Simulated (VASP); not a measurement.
# ZrIn2Te2 (P-3m1) in VASP: further runs, part 2 of 2

VASP 6.6.1. Earlier steps stand in the parts before.

## Step 4: Single point, PBE

This run uses another cell than the first one, of 29.41 Å³/atom.

INCAR reads:

```
SYSTEM = ZrIn2Te2
PREC = Accurate
ENCUT = 500
EDIFF = 1E-6
ISMEAR = 0
SIGMA = 0.2
LREAL = .False.
LASPH = .True.
NELM = 120
ALGO = Normal
ISIF = 2
LWAVE = .False.
LCHARG = .False.
GGA = PE
NBANDS = 33
GGA_COMPAT = .False.
```

KPOINTS reads:

```
Automatic mesh
0
Gamma
  4 4 2
  0 0 0
```

POSCAR reads:

```
ZrIn2Te2
1.0
    4.0291946165      0.0000000000      0.0000000000
   -2.0145973083      3.4893848947      0.0000000000
    0.0000000000      0.0000000000     10.4597839127
Zr In Te
1 2 2
Direct
    0.0000000000      0.0000000000      0.0000000000
    0.3333333333      0.6666666667      0.5968648590
    0.6666666667      0.3333333333      0.4031351410
    0.3333333333      0.6666666667      0.1735903908
    0.6666666667      0.3333333333      0.8264096092
```

Potentials or basis: VASP PAW PBE potentials, release 64 (Zr_sv, In_d, Te).

The run is started by

```
$ cat potpaw_PBE.64/Zr_sv/POTCAR potpaw_PBE.64/In_d/POTCAR potpaw_PBE.64/Te/POTCAR > POTCAR
$ mpirun -np 1 vasp_std > vasp.out
```

OUTCAR:

```text
SYSTEM = ZrIn2Te2
   PREC = Accurate
   ENCUT = 500
   EDIFF = 1E-6
   ISMEAR = 0
   LREAL = .False.
   LASPH = .True.
   NELM = 120
   ISIF = 2
   GGA = PE

 ion  position               nearest neighbor table
   1  0.000  0.000  0.000-   4 2.95   5 2.95   5 2.95   4 2.95   5 2.95   4 2.95
   2  0.333  0.667  0.597-   3 3.09   3 3.09   3 3.09   5 3.34   5 3.34   5 3.34
   3  0.667  0.333  0.403-   2 3.09   2 3.09   2 3.09   4 3.34   4 3.34   4 3.34
   4  0.333  0.667  0.174-   1 2.95   1 2.95   1 2.95   3 3.34   3 3.34   3 3.34
   5  0.667  0.333  0.826-   1 2.95   1 2.95   1 2.95   2 3.34   2 3.34   2 3.34

  LATTYP: Found a hexagonal cell.
 ALAT       =     4.0291946165
 C/A-ratio  =     2.5959986817

  Lattice vectors:

 A1 = (   4.0291946165,   0.0000000000,   0.0000000000)
 A2 = (  -2.0145973083,   3.4893848947,   0.0000000000)
 A3 = (   0.0000000000,   0.0000000000,  10.4597839127)

Analysis of symmetry for initial positions (statically):
=====================================================================
 Subroutine PRICEL returns:
 Original cell was already a primitive cell.

 Routine SETGRP: Setting up the symmetry group for a
 hexagonal supercell.

 Subroutine GETGRP returns: Found 12 space group operations
 (whereof 12 operations were pure point group operations)
 out of a pool of 24 trial point group operations.

The static configuration has the point symmetry D_3d.

Analysis of symmetry for dynamics (positions and initial velocities):
=====================================================================
 Subroutine PRICEL returns:
 Original cell was already a primitive cell.

 Routine SETGRP: Setting up the symmetry group for a
 hexagonal supercell.

 Subroutine GETGRP returns: Found 12 space group operations
 (whereof 12 operations were pure point group operations)
 out of a pool of 24 trial point group operations.

[... 106 lines left out ...]
   IALGO  =     38    algorithm
   IMIX   =      4    mixing-type and parameters
     AMIX     =   0.40;   BMIX     =  1.00
     AMIX_MAG =   1.60;   BMIX_MAG =  1.00
  volume/ion in A,a.u.               =      29.41       198.48
  Fermi-wavevector in a.u.,A,eV,Ry     =   1.142619  2.159237 17.763479  1.305579
  Thomas-Fermi vector in A             =   2.279317
   LORBIT       =      0    0 simple, 1 ext, 2 COOP (PROOUT), +10 PAW based schemes
   GGA     = PE    functional components
   LHFCALC =     F    Hartree Fock is set to
   AEXX    =    0.0000 exact exchange contribution
   IVDW    =     0    specifies the selected vdW correction
   LEPSILON=     F    determine dielectric tensor
   LRPA    =     F    only Hartree local field effects (RPA)
 non-spin polarized calculation
 Gauss-broadening in eV      SIGMA  =   0.20
  energy-cutoff  :      500.00
  volume of cell :      147.06
 maximum number of plane-waves:      3782
 NGX is ok and might be reduce to    30
   NGX = 15   NGY = 15   NGZ = 39

 number of electron      50.0000004 magnetization

 Free energy of the ion-electron system (eV)
  ---------------------------------------------------
  ext. energy  EPLUGINS =         0.00000000
  ---------------------------------------------------
  free energy    TOTEN  =       -21.87854360 eV

  energy without entropy =      -21.79944562  energy(sigma->0) =      -21.83899461

 E-fermi :   7.0236     XC(G=0):  -9.7109

 val. band max:        6.9232380802   @ k =   0.2500   0.2500   0.0000
 cond. band min:       7.0253986870   @ k =   0.2500   0.0000   0.0000
 fundamental gap:      0.1021606068
 Fermi energy:         7.0236232803

 k-point     1 :       0.0000    0.0000    0.0000
  band No.  band energies     occupation
      1     -42.7525      2.00000
      2     -20.7698      2.00000
      3     -20.7534      2.00000
      4     -20.7534      2.00000
      5      -7.9409      2.00000
      6      -7.9409      2.00000
[... 277 lines left out ...]
     32      10.3835      0.00000
     33      10.8097      0.00000

------------------------ aborting loop because EDIFF is reached ----------------------------------------

  FORCE on cell =-STRESS in cart. coord.  units (eV):
  Direction    XX          YY          ZZ          XY          YZ          ZX
  --------------------------------------------------------------------------------------
  -------------------------------------------------------------------------------------
  Total        0.0519860      0.0519860      0.0224267     -0.0000000      0.0000000      0.0000000
  in kB        0.5663793      0.5663793      0.2443349     -0.0000000      0.0000000      0.0000000
  external PRESSURE =       0.4590312 kB  Pullay stress =       0.0000000 kB

 VOLUME and BASIS-vectors are now :
 -----------------------------------------------------------------------------
  energy-cutoff  :      500.00
  volume of cell :      147.06
      direct lattice vectors                 reciprocal lattice vectors
     4.029194616  0.000000000  0.000000000     0.248188558  0.143291731  0.000000000
    -2.014597308  3.489384895  0.000000000     0.000000000  0.286583461  0.000000000
     0.000000000  0.000000000 10.459783913     0.000000000  0.000000000  0.095604269

 POSITION                                       TOTAL-FORCE (eV/Angst)
 -----------------------------------------------------------------------------------
      0.00000      0.00000      0.00000        -0.000000      0.000000      0.000000
     -0.00000      2.32626      6.24308        -0.000000      0.000000      0.036505
      2.01460      1.16313      4.21671         0.000000     -0.000000     -0.036505
     -0.00000      2.32626      1.81572        -0.000000      0.000000     -0.042925
      2.01460      1.16313      8.64407         0.000000     -0.000000      0.042925
 -----------------------------------------------------------------------------------
    total drift:                               -0.000000      0.000000     -0.000000

  FREE ENERGIE OF THE ION-ELECTRON SYSTEM (eV)
  ---------------------------------------------------
  free  energy   TOTEN  =       -21.8785435974 eV

  energy  without entropy=      -21.7994456241  energy(sigma->0) =      -21.83899461
```

Run time: 66 s. Hardware: 1 thread of Intel Xeon 8481C, shared host; peak memory 0.26 GiB.

What came out:

```yaml
Free_energy: -21.8785 eV
Pressure: 0.0 GPa
Largest_force: 0.043 eV/Å
Band_gap_on_the_k_mesh: zero (bands 25 and 26 overlap by 0.53 eV)
```

Forces on the atoms (eV/Å):
```
Zr   0.000  0.000  0.000
In   0.000  0.000  0.037
In   0.000  0.000 -0.037
Te   0.000  0.000 -0.043
Te   0.000  0.000  0.043
```

Levels at points of the mesh, in eV from the Fermi level:
```tsv
k point	band 21	band 22	band 23	band 24	band 25	band 26	band 27	band 28	band 29	band 30
(0.00, 0.00, 0.00)	-2.42	-0.50	-0.50	0.30	0.41	0.43	0.43	2.20	2.54	2.54
(0.50, 0.00, 0.00)	-3.21	-2.69	-2.23	-1.82	-0.94	0.24	0.43	1.71	1.77	2.07
(0.00, 0.00, 0.50)	-2.35	-1.93	-0.52	-0.52	0.43	0.43	0.92	2.78	2.78	3.06
(0.50, 0.00, 0.50)	-3.24	-3.01	-2.72	-1.75	-0.46	0.08	0.50	1.31	1.73	2.06
```

Caveat: the k points lie up to 0.45 Å⁻¹ apart, too coarse for converged energies and pressures of a metal; spin-orbit coupling is left out, which moves the levels of the heavy elements.

## Step 5: Single point, PBE

INCAR reads:

```
ALGO = Normal
EDIFF = 1E-6
ENCUT = 500
GGA = PE
GGA_COMPAT = F
ISIF = 2
ISMEAR = 0
LASPH = T
LCHARG = F
LREAL = F
LWAVE = F
NBANDS = 33
NELM = 120
PREC = Accurate
SIGMA = 0.2
```

KPOINTS reads:

```
k-points
0
Gamma
  5 5 2
```

POSCAR reads:

```
ZrIn2Te2
1.0
    3.7369414495      0.0000000000      0.0000000000
   -1.8684707247      3.2362862277      0.0000000000
    0.0000000000      0.0000000000     12.3663005284
Zr In Te
1 2 2
Direct
    0.0000000000      0.0000000000      0.0000000000
    0.6666666667      0.3333333333      0.3879810745
    0.3333333333      0.6666666667      0.6120189255
    0.6666666667      0.3333333333      0.8441088200
    0.3333333333      0.6666666667      0.1558911800
```

Potentials or basis: VASP PAW PBE potentials, release 64 (Zr_sv, In_d, Te).

The run is started by

```
$ cat potpaw_PBE.64/Zr_sv/POTCAR potpaw_PBE.64/In_d/POTCAR potpaw_PBE.64/Te/POTCAR > POTCAR
$ mpirun -np 1 vasp_std > vasp.out
```

OUTCAR:

```text
EDIFF = 1E-6
   ENCUT = 500
   GGA = PE
   ISIF = 2
   ISMEAR = 0
   LASPH = T
   LREAL = F
   NELM = 120
   PREC = Accurate

 ion  position               nearest neighbor table
   1  0.000  0.000  0.000-   4 2.89   5 2.89   5 2.89   4 2.89   4 2.89   5 2.89
   2  0.667  0.333  0.388-   3 3.51   3 3.51   3 3.51   5 3.59   5 3.59   5 3.59
   3  0.333  0.667  0.612-   2 3.51   2 3.51   2 3.51   4 3.59   4 3.59   4 3.59
   4  0.667  0.333  0.844-   1 2.89   1 2.89   1 2.89   3 3.59   3 3.59   3 3.59
   5  0.333  0.667  0.156-   1 2.89   1 2.89   1 2.89   2 3.59   2 3.59   2 3.59

  LATTYP: Found a hexagonal cell.
 ALAT       =     3.7369414495
 C/A-ratio  =     3.3092037153

  Lattice vectors:

 A1 = (   3.7369414495,   0.0000000000,   0.0000000000)
 A2 = (  -1.8684707247,   3.2362862277,   0.0000000000)
 A3 = (   0.0000000000,   0.0000000000,  12.3663005284)

Analysis of symmetry for initial positions (statically):
=====================================================================
 Subroutine PRICEL returns:
 Original cell was already a primitive cell.

 Routine SETGRP: Setting up the symmetry group for a
 hexagonal supercell.

 Subroutine GETGRP returns: Found 12 space group operations
 (whereof 12 operations were pure point group operations)
 out of a pool of 24 trial point group operations.

The static configuration has the point symmetry D_3d.

Analysis of symmetry for dynamics (positions and initial velocities):
=====================================================================
 Subroutine PRICEL returns:
 Original cell was already a primitive cell.

 Routine SETGRP: Setting up the symmetry group for a
 hexagonal supercell.

 Subroutine GETGRP returns: Found 12 space group operations
 (whereof 12 operations were pure point group operations)
 out of a pool of 24 trial point group operations.

The dynamic configuration has the point symmetry D_3d.

 Subroutine INISYM returns: Found 12 space group operations
 (whereof 12 operations are pure point group operations),
 and found     1 'primitive' translations

----------------------------------------------------------------------------------------

                                     Primitive cell

  volume of cell :     149.5557

  direct lattice vectors                    reciprocal lattice vectors
     3.736941450  0.000000000  0.000000000     0.267598520  0.154498077  0.000000000
    -1.868470725  3.236286228  0.000000000     0.000000000  0.308996155  0.000000000
     0.000000000  0.000000000 12.366300528     0.000000000  0.000000000  0.080864928

  length of vectors
     3.736941450  3.736941449 12.366300528     0.308996155  0.308996155  0.080864928

  position of ions in fractional coordinates (direct lattice)
     0.000000000  0.000000000  0.000000000
     0.666666667  0.333333333  0.387981074
     0.333333333  0.666666667  0.612018926
     0.666666667  0.333333333  0.844108820
     0.333333333  0.666666667  0.155891180

  ion indices of the primitive-cell ions
   primitive index   ion index
                 1           1
                 2           2
                 3           3
                 4           4
                 5           5

[... 30 lines left out ...]
  0.400000  0.000000  0.000000      6.000000
  0.200000  0.200000  0.000000      6.000000
  0.400000  0.200000  0.000000      6.000000
  0.000000  0.000000  0.500000      1.000000
  0.200000  0.000000  0.500000      6.000000
  0.400000  0.000000  0.500000      6.000000
  0.200000  0.200000  0.500000      6.000000
  0.400000  0.200000  0.500000      6.000000
   k-points           NKPTS =     10   k-points in BZ     NKDIM =     10   number of bands    NBANDS=     33
   number of dos      NEDOS =    301   number of ions     NIONS =      5
   total plane-waves  NPLWV =  70560
   dimension x,y,z NGX =    28 NGY =   28 NGZ =   90
   dimension x,y,z NGXF=    56 NGYF=   56 NGZF=  180
   ions per type =               1   2   2
   NGX,Y,Z   is equivalent  to a cutoff of  12.46, 12.46, 12.10 a.u.
   NGXF,Y,Z  is equivalent  to a cutoff of  24.91, 24.91, 24.20 a.u.
 SYSTEM =  unknown system
   PREC   = accura    normal or accurate (medium, high low for compatibility)
   ISTART =      0    job   : 0-new  1-cont  2-samecut
   ICHARG =      2    charge: 1-file 2-atom 10-const
   ISPIN  =      1    spin polarized calculation?
   LNONCOLLINEAR =      F non collinear calculations
   LSORBIT =      F    spin-orbit coupling
   LASPH  =      T    aspherical Exc in radial PAW
   ENCUT  =  500.0 eV  36.75 Ry    6.06 a.u.   6.81  6.81 22.55*2*pi/ulx,y,z
   NELM   =    120;   NELMIN=  2; NELMDL= -5     # of ELM steps
   EDIFF  = 0.1E-05   stopping-criterion for ELM
   LREAL  =      F    real-space projection
   EDIFFG = 0.1E-04   stopping-criterion for IOM
   NSW    =      0    number of steps for IOM
   IBRION =     -1    ionic relax: 0-MD 1-quasi-New 2-CG
   NFREE  =      0    steps in history (QN), initial steepest desc. (CG)
   ISIF   =      2    stress and relaxation
   ISYM   =      2    0-nonsym 1-usesym 2-fastsym
   POTIM  = 0.5000    time-step for ionic-motion
   TEBEG  =    0.0;   TEEND  =   0.0 temperature during run
   PSTRESS=    0.0 pullay stress
   NELECT =      50.0000    total number of electrons
   NUPDOWN=      -1.0000    fix difference up-down
   EMIN   =  10.00;   EMAX   =-10.00  energy-range for DOS
   EFERMI =   0.00;   METHOD = LEGACY
   ISMEAR =     0;   SIGMA  =   0.20  broadening in eV -4-tet -1-fermi 0-gaus
   EFERMI_NEDOS =   21; number of points for ismear=-14 and -15
   IALGO  =     38    algorithm
   IMIX   =      4    mixing-type and parameters
     AMIX     =   0.40;   BMIX     =  1.00
     AMIX_MAG =   1.60;   BMIX_MAG =  1.00
  volume/ion in A,a.u.               =      29.91       201.85
  Fermi-wavevector in a.u.,A,eV,Ry     =   1.136224  2.147151 17.565178  1.291004
  Thomas-Fermi vector in A             =   2.272929
   LORBIT       =      0    0 simple, 1 ext, 2 COOP (PROOUT), +10 PAW based schemes
   GGA     = PE    functional components
   LHFCALC =     F    Hartree Fock is set to
   AEXX    =    0.0000 exact exchange contribution
   IVDW    =     0    specifies the selected vdW correction
   LEPSILON=     F    determine dielectric tensor
   LRPA    =     F    only Hartree local field effects (RPA)
 non-spin polarized calculation
 Gauss-broadening in eV      SIGMA  =   0.20
  energy-cutoff  :      500.00
  volume of cell :      149.56
 maximum number of plane-waves:      3815
 NGX is ok and might be reduce to    28
   NGX = 13   NGY = 13   NGZ = 45

 number of electron      49.9999998 magnetization

 Free energy of the ion-electron system (eV)
  ---------------------------------------------------
  ext. energy  EPLUGINS =         0.00000000
  ---------------------------------------------------
  free energy    TOTEN  =       -22.10023097 eV

  energy without entropy =      -22.07460537  energy(sigma->0) =      -22.08741817

 E-fermi :   6.5899     XC(G=0):  -9.6387

 val. band max:        6.4237540369   @ k =   0.4000   0.2000   0.0000
 cond. band min:       6.8054238205   @ k =   0.2000   0.2000   0.5000
 fundamental gap:      0.3816697837
 Fermi energy:         6.5899388906

 k-point     1 :       0.0000    0.0000    0.0000
  band No.  band energies     occupation
      1     -42.5910      2.00000
      2     -20.6593      2.00000
      3     -20.5730      2.00000
      4     -20.5730      2.00000
      5      -8.0980      2.00000
      6      -8.0714      2.00000
[... 349 lines left out ...]
     32       9.8049      0.00000
     33      10.4119      0.00000

------------------------ aborting loop because EDIFF is reached ----------------------------------------

  FORCE on cell =-STRESS in cart. coord.  units (eV):
  Direction    XX          YY          ZZ          XY          YZ          ZX
  --------------------------------------------------------------------------------------
  -------------------------------------------------------------------------------------
  Total        0.4594705      0.4594705     -0.2312222      0.0000000      0.0000000      0.0000000
  in kB        4.9222670      4.9222670     -2.4770628      0.0000000      0.0000000      0.0000000
  external PRESSURE =       2.4558237 kB  Pullay stress =       0.0000000 kB

 VOLUME and BASIS-vectors are now :
 -----------------------------------------------------------------------------
  energy-cutoff  :      500.00
  volume of cell :      149.56
      direct lattice vectors                 reciprocal lattice vectors
     3.736941450  0.000000000  0.000000000     0.267598520  0.154498077  0.000000000
    -1.868470725  3.236286228  0.000000000     0.000000000  0.308996155  0.000000000
     0.000000000  0.000000000 12.366300528     0.000000000  0.000000000  0.080864928

 POSITION                                       TOTAL-FORCE (eV/Angst)
 -----------------------------------------------------------------------------------
      0.00000      0.00000      0.00000        -0.000000      0.000000     -0.000000
      1.86847      1.07876      4.79789        -0.000000     -0.000000     -0.041908
     -0.00000      2.15752      7.56841         0.000000      0.000000      0.041908
      1.86847      1.07876     10.43850         0.000000      0.000000     -0.003684
     -0.00000      2.15752      1.92780        -0.000000     -0.000000      0.003684
 -----------------------------------------------------------------------------------
    total drift:                                0.000000      0.000000      0.000000

  FREE ENERGIE OF THE ION-ELECTRON SYSTEM (eV)
  ---------------------------------------------------
  free  energy   TOTEN  =       -22.1002309684 eV

  energy  without entropy=      -22.0746053665  energy(sigma->0) =      -22.08741817
```

stdout:

```text
POSCAR found type information on POSCAR ZrInTe
 POSCAR found :  3 types and       5 ions
 scaLAPACK will be used
 LDA part: xc-table for (Slater+PW92), standard interpolation
 POSCAR, INCAR and KPOINTS ok, starting setup
 FFT: planning ... GRIDC
 FFT: planning ... GRID_SOFT
 FFT: planning ... GRID
 WAVECAR not read
 entering main loop
```

Run time: 54 s. Hardware: 1 thread of Intel Xeon 8481C, shared host; peak memory 0.27 GiB.

Results:

| Item | Value |
| --- | --- |
| Free energy | -22.1002 eV |
| Pressure | 0.2 GPa |
| Largest force | 0.042 eV/Å |
| Band gap on the k mesh | zero (bands 25 and 26 overlap by 1.24 eV) |

Forces on the atoms (eV/Å):
```
Zr   0.000  0.000  0.000
In   0.000  0.000 -0.042
In   0.000  0.000  0.042
Te   0.000  0.000 -0.004
Te   0.000  0.000  0.004
```

Stress tensor (GPa, compression positive):
```
 0.49  0.00  0.00
 0.00  0.49  0.00
 0.00  0.00 -0.25
```

Caveat: the k points lie up to 0.39 Å⁻¹ apart, too coarse for converged energies and pressures of a metal; spin-orbit coupling is left out, which moves the levels of the heavy elements.

## Step 6: The runs side by side

```csv
cell,k mesh,smearing,gap on the mesh (eV),pressure (GPa),largest force (eV/Å)
"a = 3.737, b = 3.737, c = 12.366 Å, angles 90.0, 90.0, 120.0°, 5 atoms, atomic positions A",6 × 6 × 2,gaussian 0.1 eV,none,0.5,0.12
"a = 3.829, b = 3.829, c = 12.216 Å, angles 90.0, 90.0, 120.0°, 5 atoms, atomic positions B",6 × 6 × 2,gaussian 0.1 eV,none,-0.2,-
"a = 4.029, b = 4.029, c = 10.460 Å, angles 90.0, 90.0, 120.0°, 5 atoms, atomic positions C",4 × 4 × 2,gaussian 0.2 eV,none,0.0,0.04
"a = 3.737, b = 3.737, c = 12.366 Å, angles 90.0, 90.0, 120.0°, 5 atoms, atomic positions A",5 × 5 × 2,gaussian 0.2 eV,none,0.2,0.04
```

Alike in all rows: task single point; level PBE; potentials or basis VASP PAW PBE potentials, release 64 (Zr_sv, In_d, Te); no spin polarisation; cutoff (eV) 500.

Caveats: some runs use coarse meshes; spin-orbit coupling is left out, which moves the levels of the heavy elements.

Absolute energies hang on the potentials; compare differences alone.

The gap in the log of VASP goes by the Fermi energy; the results here count the filled bands.